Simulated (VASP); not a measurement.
Here is a VASP 6.6.1 calculation.

File INCAR:

```
PREC = Accurate ; ENCUT = 600
EDIFF = 1E-6 ; ISMEAR = 0
SIGMA = 0.15 ; LREAL = F
LASPH = T ; NELM = 120
ALGO = Normal ; ISIF = 2
LWAVE = F ; LCHARG = F
GGA = PE ; NBANDS = 24
GGA_COMPAT = F
```

File KPOINTS:

```
Automatic mesh
0
Gamma
  3 3 3
```

The input POSCAR:

```
Cs3N
1.0
    6.0252815807      0.0000000000      0.0000000000
    0.0000000000      6.0252815807      0.0000000000
    0.0000000000      0.0000000000      6.0252815807
Cs N
3 1
Direct
    0.5000000000      0.0000000000      0.0000000000
    0.0000000000      0.5000000000      0.0000000000
    0.0000000000      0.0000000000      0.5000000000
    0.0000000000      0.0000000000      0.0000000000
```

Potentials or basis: VASP PAW PBE potentials, release 64 (Cs_sv, N).

Run with:

```sh
$ cat potpaw_PBE.64/Cs_sv/POTCAR potpaw_PBE.64/N/POTCAR > POTCAR
$ mpirun -np 1 vasp_std > vasp.out
```

(1) Estimate the pressure.

(2) Predict the band gap on the k mesh.

Answers

(1) 0.7 GPa.

(2) zero (bands 16 and 17 overlap by 0.11 eV).

Caveat: semilocal functionals underestimate gaps, and a narrow one can read as zero; spin-orbit coupling is left out, which moves the levels of the heavy elements.

The PBE single point behind this (4 atoms in its input) needed 48 s (wall time) on one MPI rank of Intel Xeon 8259CL. The host was shared with other jobs, which can slow a run.
